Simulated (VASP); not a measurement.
# WS2 in VASP: single point with PBEsol

Aim: the single point of WS2 with PBEsol.

Program: VASP 6.6.1. These are calculated values, not measurements. Logs are shortened: lines on timing, memory, paths and dates and some standing lists are left out, and cuts for length are marked.

**1. The cell of the first run**

The cell holds a sheet with vacuum, 3 atoms: a = 3.146 Å, b = 3.146 Å, c = 30.080 Å, α = 90.00°, β = 90.00°, γ = 120.00°.

**2. Single point, PBEsol**

Input file INCAR:

```
PREC = Accurate
ENCUT = 400
EDIFF = 1E-6
ISMEAR = 0
SIGMA = 0.03
LREAL = False
LASPH = True
NELM = 120
ALGO = Normal
ISIF = 2
LWAVE = False
LCHARG = False
LDIPOL = True
IDIPOL = 3
DIPOL = 0.5 0.5 0.285
GGA = PS
NBANDS = 20
GGA_COMPAT = False
NELMDL = -8
```

Input file KPOINTS:

```
regular mesh
0
Gamma
  12 12 1
```

Input file POSCAR:

```
WS2
1.0
    3.1456658427      0.0000000000      0.0000000000
   -1.5728329213      2.7242265316      0.0000000000
    0.0000000000      0.0000000000     30.0800000023
S W
2 1
Direct
    0.6666666667      0.3333333333      0.2328149300
    0.6666666667      0.3333333333      0.3369988997
    0.3333333333      0.6666666667      0.2849069149
```

Potentials or basis: VASP PAW PBE potentials, release 64 (S, W_sv).

Launch:

```
$ cat potpaw_PBE.64/S/POTCAR potpaw_PBE.64/W_sv/POTCAR > POTCAR
$ mpirun -np 1 vasp_std > vasp.out
```

OUTCAR:

```text
PREC = Accurate
   ENCUT = 400
   EDIFF = 1E-6
   ISMEAR = 0
   LREAL = False
   LASPH = True
   NELM = 120
   ISIF = 2
   GGA = PS
   NELMDL = -8

 ion  position               nearest neighbor table
   1  0.667  0.333  0.233-   3 2.40   3 2.40   3 2.40
   2  0.667  0.333  0.337-   3 2.40   3 2.40   3 2.40
   3  0.333  0.667  0.285-   2 2.40   2 2.40   2 2.40   1 2.40   1 2.40   1 2.40

  LATTYP: Found a hexagonal cell.
 ALAT       =     3.1456658427
 C/A-ratio  =     9.5623634253

  Lattice vectors:

 A1 = (   3.1456658427,   0.0000000000,   0.0000000000)
 A2 = (  -1.5728329213,   2.7242265316,   0.0000000000)
 A3 = (   0.0000000000,   0.0000000000,  30.0800000023)

Analysis of symmetry for initial positions (statically):
=====================================================================
 Subroutine PRICEL returns:
 Original cell was already a primitive cell.

 Routine SETGRP: Setting up the symmetry group for a
 hexagonal supercell.

 Subroutine GETGRP returns: Found 12 space group operations
 (whereof  6 operations were pure point group operations)
 out of a pool of 24 trial point group operations.

The static configuration has the point symmetry C_3v.
 The point group associated with its full space group is D_3h.

Analysis of symmetry for dynamics (positions and initial velocities):
=====================================================================
 Subroutine PRICEL returns:
 Original cell was already a primitive cell.

 Routine SETGRP: Setting up the symmetry group for a
 hexagonal supercell.

 Subroutine GETGRP returns: Found 12 space group operations
 (whereof  6 operations were pure point group operations)
 out of a pool of 24 trial point group operations.

The dynamic configuration has the point symmetry C_3v.
 The point group associated with its full space group is D_3h.

 Subroutine INISYM returns: Found 12 space group operations
 (whereof  6 operations are pure point group operations),
 and found     1 'primitive' translations

----------------------------------------------------------------------------------------

                                     Primitive cell

  volume of cell :     257.7708

  direct lattice vectors                    reciprocal lattice vectors
     3.145665843  0.000000000  0.000000000     0.317897720  0.183538334  0.000000000
    -1.572832921  2.724226532  0.000000000     0.000000000  0.367076669  0.000000000
     0.000000000  0.000000000 30.080000002     0.000000000  0.000000000  0.033244681

  length of vectors
[... 85 lines left out ...]
   ISYM   =      2    0-nonsym 1-usesym 2-fastsym
   POTIM  = 0.5000    time-step for ionic-motion
   TEBEG  =    0.0;   TEEND  =   0.0 temperature during run
   PSTRESS=    0.0 pullay stress
   NELECT =      26.0000    total number of electrons
   NUPDOWN=      -1.0000    fix difference up-down
   EMIN   =  10.00;   EMAX   =-10.00  energy-range for DOS
   EFERMI =   0.00;   METHOD = LEGACY
   ISMEAR =     0;   SIGMA  =   0.03  broadening in eV -4-tet -1-fermi 0-gaus
   EFERMI_NEDOS =   21; number of points for ismear=-14 and -15
   IALGO  =     38    algorithm
   IMIX   =      4    mixing-type and parameters
     AMIX     =   0.40;   BMIX     =  1.00
     AMIX_MAG =   1.60;   BMIX_MAG =  1.00
  volume/ion in A,a.u.               =      85.92       579.84
  Fermi-wavevector in a.u.,A,eV,Ry     =   0.762058  1.440081  7.901345  0.580733
  Thomas-Fermi vector in A             =   1.861435
   LORBIT       =      0    0 simple, 1 ext, 2 COOP (PROOUT), +10 PAW based schemes
   GGA     = PS    functional components
   LHFCALC =     F    Hartree Fock is set to
   AEXX    =    0.0000 exact exchange contribution
   IVDW    =     0    specifies the selected vdW correction
   LEPSILON=     F    determine dielectric tensor
   LRPA    =     F    only Hartree local field effects (RPA)
 non-spin polarized calculation
 Gauss-broadening in eV      SIGMA  =   0.03
  energy-cutoff  :      400.00
  volume of cell :      257.77
 maximum number of plane-waves:      4705
 NGX is ok and might be reduce to    24

 dipolmoment           0.000000      0.000000     -0.000025 electrons x Angstroem

 number of electron      25.9999996 magnetization

 dipolmoment           0.000000      0.000000      0.000005 electrons x Angstroem

 Free energy of the ion-electron system (eV)
  ---------------------------------------------------
  ext. energy  EPLUGINS =         0.00000000
  ---------------------------------------------------
  free energy    TOTEN  =       -25.24740759 eV

  energy without entropy =      -25.24740759  energy(sigma->0) =      -25.24740759

 E-fermi :  -2.9575     XC(G=0):  -2.6184

 val. band max:       -3.1355855549   @ k =   0.3333   0.3333   0.0000
 cond. band min:      -1.1942523819   @ k =   0.3333   0.3333   0.0000
 fundamental gap:      1.9413331730
 Fermi energy:        -2.9574824382

 k-point     1 :       0.0000    0.0000    0.0000
  band No.  band energies     occupation
      1     -77.0415      2.00000
      2     -41.3191      2.00000
      3     -41.1243      2.00000
      4     -41.1243      2.00000
      5     -18.0277      2.00000
      6     -16.3343      2.00000
[... 426 lines left out ...]
     19       4.0598      0.00000
     20       6.2380      0.00000

------------------------ aborting loop because EDIFF is reached ----------------------------------------

 vacuum level on the upper side and lower side of the slab       (xc-potential included)        -0.008        -0.008

  FORCE on cell =-STRESS in cart. coord.  units (eV):
  Direction    XX          YY          ZZ          XY          YZ          ZX
  --------------------------------------------------------------------------------------
  -------------------------------------------------------------------------------------
  Total        0.0399163      0.0399163      0.0398295      0.0000000      0.0000000      0.0000000
  in kB        0.2481004      0.2481004      0.2475610      0.0000000      0.0000000      0.0000000
  external PRESSURE =       0.2479206 kB  Pullay stress =       0.0000000 kB

 VOLUME and BASIS-vectors are now :
 -----------------------------------------------------------------------------
  energy-cutoff  :      400.00
  volume of cell :      257.77
      direct lattice vectors                 reciprocal lattice vectors
     3.145665843  0.000000000  0.000000000     0.317897720  0.183538334  0.000000000
    -1.572832921  2.724226532  0.000000000     0.000000000  0.367076669  0.000000000
     0.000000000  0.000000000 30.080000002     0.000000000  0.000000000  0.033244681

 POSITION                                       TOTAL-FORCE (eV/Angst)
 -----------------------------------------------------------------------------------
      1.57283      0.90808      7.00307        -0.000000      0.000000     -0.020964
      1.57283      0.90808     10.13693        -0.000000      0.000000      0.020964
     -0.00000      1.81615      8.57000         0.000000      0.000000      0.000000
 -----------------------------------------------------------------------------------
    total drift:                               -0.000000      0.000000      0.000195

  FREE ENERGIE OF THE ION-ELECTRON SYSTEM (eV)
  ---------------------------------------------------
  free  energy   TOTEN  =       -25.2474075932 eV

  energy  without entropy=      -25.2474075932  energy(sigma->0) =      -25.24740759

 vacuum level on the upper side and lower side of the slab         2.562         2.562
```

OSZICAR:

```text
N       E                     dE             d eps       ncg     rms          rms(c)
DAV:   1     0.162383202269E+03    0.16238E+03   -0.11667E+04   928   0.804E+02
DAV:   2    -0.110956490731E+02   -0.17348E+03   -0.16634E+03  1060   0.208E+02
DAV:   3    -0.263244521235E+02   -0.15229E+02   -0.15169E+02  1100   0.624E+01
[... 19 lines left out ...]
DAV:  23    -0.252474019409E+02   -0.90429E-05   -0.33858E-07   732   0.201E-03    0.324E-03
DAV:  24    -0.252474042172E+02   -0.22763E-05   -0.67474E-08   664   0.125E-03    0.261E-03
DAV:  25    -0.252474056614E+02   -0.14442E-05   -0.34647E-08   544   0.888E-04    0.550E-04
DAV:  26    -0.252474072947E+02   -0.16333E-05   -0.46893E-08   648   0.647E-04    0.119E-03
DAV:  27    -0.252474075932E+02   -0.29852E-06   -0.27150E-09   568   0.270E-04
   1 F= -.25247408E+02 E0= -.25247408E+02  d E =-.115984E-18
```

It took 97 s on 1 thread of Intel Xeon 8481C, shared host; peak memory 0.34 GiB.

What came out:

- Free energy: -25.2474 eV
- Largest force: 0.021 eV/Å
- Band gap on the k mesh: 1.94 eV

Forces on the atoms (eV/Å):
```
S    0.000  0.000 -0.021
S    0.000  0.000  0.021
W    0.000  0.000  0.000
```

Caveat: the PAW data sets were made with another functional, which shifts forces and pressure a little; spin-orbit coupling is left out, which moves the levels of the heavy elements.
